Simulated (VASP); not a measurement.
# Li (P6_3/mmc) in VASP: a series of runs

Runs on Li. Level: PBEsol. Tasks: single point.

Program: VASP 6.6.1. These are calculated values, not measurements. Logs are shortened: lines on timing, memory, paths and dates and some standing lists are left out, and cuts for length are marked.

### Step 1. The cell of the first run

It takes space group P6_3/mmc (No. 194, hexagonal). The conventional cell has a = 3.132 Å, b = 3.132 Å, c = 5.093 Å, α = 90.00°, β = 90.00°, γ = 120.00°. Within 4.1 Å of Li (site symmetry -6m2) lie 12 Li at 3.12 to 3.13 Å.

This isn't the form of Li at room conditions, which is bcc.

### Step 2. Single point, PBEsol

Contents of INCAR:

```
SYSTEM = Li
ALGO = Normal
EDIFF = 1E-6
ENCUT = 750
GGA = PS
GGA_COMPAT = .FALSE.
ISIF = 2
ISMEAR = 1
LASPH = .TRUE.
LCHARG = .FALSE.
LREAL = .FALSE.
LWAVE = .FALSE.
NBANDS = 10
NELM = 120
PREC = Accurate
SIGMA = 0.2
```

Contents of KPOINTS:

```
k-points
0
G
  13 13 7
  0 0 0
```

Contents of POSCAR:

```
Li
1.0
    3.1317400000      0.0000000000      0.0000000000
   -1.5658700000      2.7121663667      0.0000000000
    0.0000000000      0.0000000000      5.0930000000
Li
2
Direct
    0.3333333333      0.6666666667      0.2500000000
    0.6666666667      0.3333333333      0.7500000000
```

Potentials or basis: VASP PAW PBE potentials, release 64 (Li_sv).

The run is started by

```bash
cat potpaw_PBE.64/Li_sv/POTCAR > POTCAR
mpirun -np 1 vasp_std > vasp.out
```

OUTCAR:

```text
SYSTEM = Li
   EDIFF = 1E-6
   ENCUT = 750
   GGA = PS
   ISIF = 2
   ISMEAR = 1
   LASPH = .TRUE.
   LREAL = .FALSE.
   NELM = 120
   PREC = Accurate

 ion  position               nearest neighbor table
   1  0.333  0.667  0.250-
   2  0.667  0.333  0.750-

  LATTYP: Found a hexagonal cell.
 ALAT       =     3.1317400000
 C/A-ratio  =     1.6262524986

  Lattice vectors:

 A1 = (   3.1317400000,   0.0000000000,   0.0000000000)
 A2 = (  -1.5658700000,   2.7121663667,   0.0000000000)
 A3 = (   0.0000000000,   0.0000000000,   5.0930000000)

Analysis of symmetry for initial positions (statically):
=====================================================================
 Subroutine PRICEL returns:
 Original cell was already a primitive cell.

 Routine SETGRP: Setting up the symmetry group for a
 hexagonal supercell.

 Subroutine GETGRP returns: Found 24 space group operations
 (whereof 12 operations were pure point group operations)
 out of a pool of 24 trial point group operations.

The static configuration has the point symmetry D_3d.
 The point group associated with its full space group is D_6h.

Analysis of symmetry for dynamics (positions and initial velocities):
=====================================================================
 Subroutine PRICEL returns:
 Original cell was already a primitive cell.

 Routine SETGRP: Setting up the symmetry group for a
 hexagonal supercell.

 Subroutine GETGRP returns: Found 24 space group operations
 (whereof 12 operations were pure point group operations)
 out of a pool of 24 trial point group operations.

The dynamic configuration has the point symmetry D_3d.
 The point group associated with its full space group is D_6h.

 Subroutine INISYM returns: Found 24 space group operations
 (whereof 12 operations are pure point group operations),
 and found     1 'primitive' translations

----------------------------------------------------------------------------------------

                                     Primitive cell

  volume of cell :      43.2589

  direct lattice vectors                    reciprocal lattice vectors
     3.131740000  0.000000000  0.000000000     0.319311309  0.184354473  0.000000000
    -1.565870000  2.712166367  0.000000000     0.000000000  0.368708945  0.000000000
     0.000000000  0.000000000  5.093000000     0.000000000  0.000000000  0.196347929

  length of vectors
     3.131740000  3.131739973  5.093000000     0.368708942  0.368708945  0.196347929

  position of ions in fractional coordinates (direct lattice)
     0.333333333  0.666666667  0.250000000
     0.666666667  0.333333333  0.750000000

  ion indices of the primitive-cell ions
   primitive index   ion index
                 1           1
                 2           2

----------------------------------------------------------------------------------------

 KPOINTS: k-points

Automatic generation of k-mesh.
 Grid dimensions read from file:
 generate k-points for:   13   13    7

 Generating k-lattice:

  Cartesian coordinates                     Fractional coordinates (reciprocal lattice)
     0.024562408  0.014181113  0.000000000     0.076923077  0.000000000  0.000000000
     0.000000000  0.028362227  0.000000000     0.000000000  0.076923077  0.000000000
     0.000000000  0.000000000  0.028049704     0.000000000  0.000000000  0.142857143

  Length of vectors
     0.028362226  0.028362227  0.028049704

  Shift w.r.t. Gamma in fractional coordinates (k-lattice)
     0.000000000  0.000000000  0.000000000

 Subroutine IBZKPT returns following result:
 ===========================================

 Found     84 irreducible k-points:

 Following reciprocal coordinates:
            Coordinates               Weight
  0.000000  0.000000  0.000000      1.000000
  0.076923  0.000000  0.000000      6.000000
  0.153846  0.000000  0.000000      6.000000
  0.230769 -0.000000  0.000000      6.000000
  0.307692  0.000000  0.000000      6.000000
  0.384615  0.000000  0.000000      6.000000
[... 16 lines left out ...]
  0.076923  0.000000  0.142857     12.000000
  0.153846  0.000000  0.142857     12.000000
 [... further k-points ...]
   k-points           NKPTS =     84   k-points in BZ     NKDIM =     84   number of bands    NBANDS=     10
   number of dos      NEDOS =    301   number of ions     NIONS =      2
   total plane-waves  NPLWV =  37632
   dimension x,y,z NGX =    28 NGY =   28 NGZ =   48
   dimension x,y,z NGXF=    56 NGYF=   56 NGZF=   96
   ions per type =               2
   NGX,Y,Z   is equivalent  to a cutoff of  14.86, 14.86, 15.67 a.u.
   NGXF,Y,Z  is equivalent  to a cutoff of  29.73, 29.73, 31.34 a.u.
 SYSTEM =  Li
   PREC   = accura    normal or accurate (medium, high low for compatibility)
   ISTART =      0    job   : 0-new  1-cont  2-samecut
   ICHARG =      2    charge: 1-file 2-atom 10-const
   ISPIN  =      1    spin polarized calculation?
   LNONCOLLINEAR =      F non collinear calculations
   LSORBIT =      F    spin-orbit coupling
   LASPH  =      T    aspherical Exc in radial PAW
   ENCUT  =  750.0 eV  55.12 Ry    7.42 a.u.   6.99  6.99 11.37*2*pi/ulx,y,z
   NELM   =    120;   NELMIN=  2; NELMDL= -5     # of ELM steps
   EDIFF  = 0.1E-05   stopping-criterion for ELM
   LREAL  =      F    real-space projection
   EDIFFG = 0.1E-04   stopping-criterion for IOM
   NSW    =      0    number of steps for IOM
   IBRION =     -1    ionic relax: 0-MD 1-quasi-New 2-CG
   NFREE  =      0    steps in history (QN), initial steepest desc. (CG)
   ISIF   =      2    stress and relaxation
   ISYM   =      2    0-nonsym 1-usesym 2-fastsym
   POTIM  = 0.5000    time-step for ionic-motion
   TEBEG  =    0.0;   TEEND  =   0.0 temperature during run
   PSTRESS=    0.0 pullay stress
   NELECT =       6.0000    total number of electrons
   NUPDOWN=      -1.0000    fix difference up-down
   EMIN   =  10.00;   EMAX   =-10.00  energy-range for DOS
   EFERMI =   0.00;   METHOD = LEGACY
   ISMEAR =     1;   SIGMA  =   0.20  broadening in eV -4-tet -1-fermi 0-gaus
   EFERMI_NEDOS =   21; number of points for ismear=-14 and -15
   IALGO  =     38    algorithm
   IMIX   =      4    mixing-type and parameters
     AMIX     =   0.40;   BMIX     =  1.00
     AMIX_MAG =   1.60;   BMIX_MAG =  1.00
  volume/ion in A,a.u.               =      21.63       145.96
  Fermi-wavevector in a.u.,A,eV,Ry     =   0.847423  1.601396  9.770683  0.718125
  Thomas-Fermi vector in A             =   1.962926
   LORBIT       =      0    0 simple, 1 ext, 2 COOP (PROOUT), +10 PAW based schemes
   GGA     = PS    functional components
   LHFCALC =     F    Hartree Fock is set to
   AEXX    =    0.0000 exact exchange contribution
   IVDW    =     0    specifies the selected vdW correction
   LEPSILON=     F    determine dielectric tensor
   LRPA    =     F    only Hartree local field effects (RPA)
 non-spin polarized calculation
 Methfessel and Paxton  Order N= 1 SIGMA  =   0.20
  energy-cutoff  :      750.00
  volume of cell :       43.26
 maximum number of plane-waves:      2033
 NGX is ok and might be reduce to    28

 number of electron       6.0000006 magnetization

 Free energy of the ion-electron system (eV)
  ---------------------------------------------------
  ext. energy  EPLUGINS =         0.00000000
  ---------------------------------------------------
  free energy    TOTEN  =        -3.92533395 eV

  energy without entropy =       -3.92238893  energy(sigma->0) =       -3.92435228

 E-fermi :   0.4388     XC(G=0):  -6.8613

 val. band max:        0.4317219228   @ k =   0.1538   0.0000   0.1429
 cond. band min:       0.4425518832   @ k =   0.4615  -0.0000   0.2857
 fundamental gap:      0.0108299604
 Fermi energy:         0.4388268164

 k-point     1 :       0.0000    0.0000    0.0000
  band No.  band energies     occupation
      1     -45.5637      2.00000
      2     -45.5488      2.00000
      3      -3.0287      2.00000
      4       0.4825      0.63998
      5       3.1996     -0.00000
      6      12.3279      0.00000
      7      12.3279      0.00000
      8      13.6797      0.00000
      9      13.6797      0.00000
     10      14.3688      0.00000

 k-point     2 :       0.0769    0.0000    0.0000
  band No.  band energies     occupation
      1     -45.5630      2.00000
      2     -45.5484      2.00000
      3      -2.9373      2.00000
      4       0.6011      0.01429
      5       3.2383     -0.00000
      6      11.3667      0.00000
      7      11.6857      0.00000
      8      13.6521      0.00000
      9      14.0647      0.00000
     10      14.2543      0.00000

 k-point     3 :       0.1538    0.0000    0.0000
  band No.  band energies     occupation
      1     -45.5609      2.00000
      2     -45.5475      2.00000
      3      -2.6620      2.00000
      4       0.9564     -0.00155
      5       3.3444     -0.00000
      6       9.5467      0.00000
      7      10.7188      0.00000
      8      13.4957      0.00000
      9      13.6085      0.00000
     10      14.1177      0.00000

 k-point     4 :       0.2308   -0.0000    0.0000
  band No.  band energies     occupation
      1     -45.5578      2.00000
      2     -45.5462      2.00000
      3      -2.2031      2.00000
      4       1.5470     -0.00000
      5       3.4611     -0.00000
      6       7.7557      0.00000
      7       9.8663      0.00000
      8      11.9981      0.00000
      9      12.1325      0.00000
     10      13.5652      0.00000
[... 222 lines left out ...]
 k-point    22 :       0.0000    0.0000    0.1429
  band No.  band energies     occupation
      1     -45.5630      2.00000
      2     -45.5495      2.00000
      3      -2.9391      2.00000
      4       0.0040      2.00876
      5       3.8878     -0.00000
      6      12.4136      0.00000
      7      12.4136      0.00000
      8      13.3022      0.00000
      9      13.6795      0.00000
     10      13.6795      0.00000

 k-point    23 :       0.0769    0.0000    0.1429
  band No.  band energies     occupation
      1     -45.5622      2.00000
      2     -45.5491      2.00000
      3      -2.8475      2.00000
      4       0.1117      2.04286
      5       3.9369     -0.00000
      6      11.4492      0.00000
      7      11.7824      0.00000
      8      13.1716      0.00000
      9      13.8053      0.00000
     10      13.9547      0.00000

 k-point    24 :       0.1538    0.0000    0.1429
  band No.  band energies     occupation
      1     -45.5602      2.00000
      2     -45.5481      2.00000
      3      -2.5719      2.00000
      4       0.4317      1.06009
      5       4.0749     -0.00000
      6       9.6279      0.00000
      7      10.8233      0.00000
      8      12.8938      0.00000
      9      13.1052      0.00000
     10      13.7762      0.00000

 [... further k-points ...]

------------------------ aborting loop because EDIFF is reached ----------------------------------------

  FORCE on cell =-STRESS in cart. coord.  units (eV):
  Direction    XX          YY          ZZ          XY          YZ          ZX
  --------------------------------------------------------------------------------------
  -------------------------------------------------------------------------------------
  Total       -0.2824517     -0.2824517     -0.1824753      0.0000000      0.0000000      0.0000000
  in kB      -10.4611402    -10.4611400     -6.7583216      0.0000000      0.0000000      0.0000000
  external PRESSURE =      -9.2268673 kB  Pullay stress =       0.0000000 kB

 VOLUME and BASIS-vectors are now :
 -----------------------------------------------------------------------------
  energy-cutoff  :      750.00
  volume of cell :       43.26
      direct lattice vectors                 reciprocal lattice vectors
     3.131740000  0.000000000  0.000000000     0.319311309  0.184354473  0.000000000
    -1.565870000  2.712166367  0.000000000     0.000000000  0.368708945  0.000000000
     0.000000000  0.000000000  5.093000000     0.000000000  0.000000000  0.196347929

 POSITION                                       TOTAL-FORCE (eV/Angst)
 -----------------------------------------------------------------------------------
     -0.00000      1.80811      1.27325         0.000000     -0.000000      0.000000
      1.56587      0.90406      3.81975        -0.000000      0.000000      0.000000
 -----------------------------------------------------------------------------------
    total drift:                                0.000000     -0.000000      0.000000

  FREE ENERGIE OF THE ION-ELECTRON SYSTEM (eV)
  ---------------------------------------------------
  free  energy   TOTEN  =        -3.9253339482 eV

  energy  without entropy=       -3.9223889308  energy(sigma->0) =       -3.92435228
```

Run time: 36 s. Hardware: 1 thread of Intel Xeon (Emerald Rapids), shared host; peak memory 0.2 GiB.

Results:

```
Free energy            : -3.9253 eV
Pressure               : -0.9 GPa
Band gap on the k mesh : zero (bands 3 and 4 overlap by 3.62 eV)
```

Stress tensor (GPa, compression positive):
```
-1.05  0.00  0.00
 0.00 -1.05  0.00
 0.00  0.00 -0.68
```

Caveat: the PAW data sets were made with another functional, which shifts forces and pressure a little.

### Step 3. Single point, PBEsol

This run uses another cell than the first one, of 21.20 Å³/atom.

Contents of INCAR:

```
PREC = Accurate
ENCUT = 750
EDIFF = 1E-6
ISMEAR = 1
SIGMA = 0.2
LREAL = False
LASPH = True
NELM = 120
ALGO = Normal
ISIF = 2
LWAVE = False
LCHARG = False
GGA = PS
NBANDS = 10
GGA_COMPAT = False
```

Contents of KPOINTS:

```
regular mesh
0
Gamma
  13 13 7
```

Contents of POSCAR:

```
Li
1.0
    3.1006300000      0.0000000000      0.0000000000
   -1.5503150000      2.6852243167      0.0000000000
    0.0000000000      0.0000000000      5.0930000000
Li
2
Direct
    0.3333333333      0.6666666667      0.2500000000
    0.6666666667      0.3333333333      0.7500000000
```

Potentials or basis: VASP PAW PBE potentials, release 64 (Li_sv).

The run is started by

```bash
cat potpaw_PBE.64/Li_sv/POTCAR > POTCAR
mpirun -np 1 vasp_std > vasp.out
```

Wall time 80 s (1 thread of Intel Xeon (Emerald Rapids), shared host); peak memory 0.19 GiB.

It converged, with:

- Free energy: -3.9296 eV
- Pressure: -0.7 GPa
- Band gap on the k mesh: zero (bands 3 and 4 overlap by 3.69 eV)

Stress tensor (GPa, compression positive):
```
-0.78  0.00  0.00
 0.00 -0.78  0.00
 0.00  0.00 -0.55
```

Levels at points of the mesh, in eV from the Fermi level:
| k point | band 1 | band 2 | band 3 | band 4 | band 5 | band 6 |
| --- | --- | --- | --- | --- | --- | --- |
| (0.00, 0.00, 0.00) | -45.97 | -45.95 | -3.50 | -0.02 | 2.74 | 12.17 |

Caveat: the PAW data sets were made with another functional, which shifts forces and pressure a little.

### Step 4. Single point, PBEsol

This run uses another cell than the first one, of 20.92 Å³/atom.

INCAR is that of step 3.

KPOINTS is that of step 3.

Contents of POSCAR:

```
Li
1.0
    3.0798900000      0.0000000000      0.0000000000
   -1.5399450000      2.6672629500      0.0000000000
    0.0000000000      0.0000000000      5.0930000000
Li
2
Direct
    0.3333333333      0.6666666667      0.2500000000
    0.6666666667      0.3333333333      0.7500000000
```

The run is started by

```bash
cat potpaw_PBE.64/Li_sv/POTCAR > POTCAR
mpirun -np 1 vasp_std > vasp.out
```

Run time: 24 s. Hardware: 1 thread of Intel Xeon 8481C, shared host; peak memory 0.2 GiB.

Results (log left out):

- Free energy: -3.9316 eV
- Pressure: -0.6 GPa
- Band gap on the k mesh: zero (bands 3 and 4 overlap by 3.74 eV)

Stress tensor (GPa, compression positive):
```
-0.59  0.00  0.00
 0.00 -0.59  0.00
 0.00  0.00 -0.46
```

Levels at points of the mesh, in eV from the Fermi level:
| k point | band 1 | band 2 | band 3 | band 4 | band 5 | band 6 | band 7 |
| --- | --- | --- | --- | --- | --- | --- | --- |
| (0.00, 0.00, 0.00) | -45.95 | -45.93 | -3.52 | -0.06 | 2.73 | 12.36 | 12.36 |

Caveat: the PAW data sets were made with another functional, which shifts forces and pressure a little.

### Step 5. Single point, PBEsol

This run uses another cell than the first one, of 21.06 Å³/atom.

Contents of INCAR:

```
PREC = Accurate ; ENCUT = 750
EDIFF = 1E-6 ; ISMEAR = 1
SIGMA = 0.2 ; LREAL = False
LASPH = True ; NELM = 120
ALGO = Normal ; ISIF = 2
LWAVE = False ; LCHARG = True
GGA = PS ; LELF = True
LVHAR = True ; NBANDS = 10
GGA_COMPAT = False
```

Contents of KPOINTS:

```
Automatic mesh
0
Gamma
  13 13 7
```

Contents of POSCAR:

```
Li
1.0
    3.0902600000      0.0000000000      0.0000000000
   -1.5451300000      2.6762436333      0.0000000000
    0.0000000000      0.0000000000      5.0930000000
Li
2
Direct
    0.3333333333      0.6666666667      0.2500000000
    0.6666666667      0.3333333333      0.7500000000
```

The run is started by

```bash
cat potpaw_PBE.64/Li_sv/POTCAR > POTCAR
mpirun -np 1 vasp_std > vasp.out
```

Wall time 33 s (1 thread of Intel Xeon 8481C, shared host); peak memory 0.2 GiB.

The run converged. Its results:

* Free energy: -3.9307 eV
* Pressure: -0.6 GPa
* Band gap on the k mesh: zero (bands 3 and 4 overlap by 3.71 eV)

Stress tensor (GPa, compression positive):
```
-0.69  0.00  0.00
 0.00 -0.69  0.00
 0.00  0.00 -0.50
```

Levels at points of the mesh, in eV from the Fermi level:
```tsv
k point	band 1	band 2	band 3	band 4	band 5	band 6	band 7
(0.00, 0.00, 0.00)	-45.96	-45.94	-3.51	-0.04	2.73	12.26	12.26
```

Caveat: the PAW data sets were made with another functional, which shifts forces and pressure a little.

### Step 6. Single point, PBEsol

This run uses another cell than the first one, of 21.77 Å³/atom.

Contents of INCAR:

```
PREC = Accurate
ENCUT = 750
EDIFF = 1E-6
ISMEAR = 1
SIGMA = 0.2
LREAL = False
LASPH = True
NELM = 120
ALGO = Normal
ISIF = 2
LWAVE = False
LCHARG = False
GGA = PS
NBANDS = 10
GGA_COMPAT = False
```

KPOINTS is that of step 5.

Contents of POSCAR:

```
Li
1.0
    3.1421100000      0.0000000000      0.0000000000
   -1.5710550000      2.7211470500      0.0000000000
    0.0000000000      0.0000000000      5.0930000000
Li
2
Direct
    0.3333333333      0.6666666667      0.2500000000
    0.6666666667      0.3333333333      0.7500000000
```

Potentials or basis: VASP PAW PBE potentials, release 64 (Li_sv).

The run is started by

```bash
cat potpaw_PBE.64/Li_sv/POTCAR > POTCAR
mpirun -np 1 vasp_std > vasp.out
```

Run time: 53 s. Hardware: 1 thread of Intel Xeon (Emerald Rapids), shared host; peak memory 0.2 GiB.

The run converged. Its results:

- Free energy: -3.9236 eV
- Pressure: -1.0 GPa
- Band gap on the k mesh: zero (bands 3 and 4 overlap by 3.59 eV)

Stress tensor (GPa, compression positive):
```
-1.13  0.00  0.00
 0.00 -1.13  0.00
 0.00  0.00 -0.72
```

Levels at points of the mesh, in eV from the Fermi level:
| k point | band 1 | band 2 | band 3 | band 4 | band 5 | band 6 | band 7 |
| --- | --- | --- | --- | --- | --- | --- | --- |
| (0.00, 0.00, 0.00) | -46.01 | -46.00 | -3.46 | 0.06 | 2.77 | 11.80 | 11.80 |

Caveat: the PAW data sets were made with another functional, which shifts forces and pressure a little.

### Step 7. Overview

```csv
cell,gap on the mesh (eV),pressure (GPa)
"a = 3.132, b = 3.132, c = 5.093 Å, angles 90.0, 90.0, 120.0°, 2 atoms",none,-0.9
"a = 3.101, b = 3.101, c = 5.093 Å, angles 90.0, 90.0, 120.0°, 2 atoms",none,-0.7
"a = 3.080, b = 3.080, c = 5.093 Å, angles 90.0, 90.0, 120.0°, 2 atoms",none,-0.6
"a = 3.090, b = 3.090, c = 5.093 Å, angles 90.0, 90.0, 120.0°, 2 atoms",none,-0.6
"a = 3.142, b = 3.142, c = 5.093 Å, angles 90.0, 90.0, 120.0°, 2 atoms",none,-1.0
```

Alike in all rows: task single point; level PBEsol; potentials or basis VASP PAW PBE potentials, release 64 (Li_sv); no spin polarisation; k mesh 13 × 13 × 7; cutoff (eV) 750; smearing methfessel-paxton 0.2 eV.

Caveats: the PAW data sets were made with another functional, which shifts forces and pressure a little.

Absolute energies hang on the potentials; compare differences alone.

The gap in the log of VASP goes by the Fermi energy; the results here count the filled bands.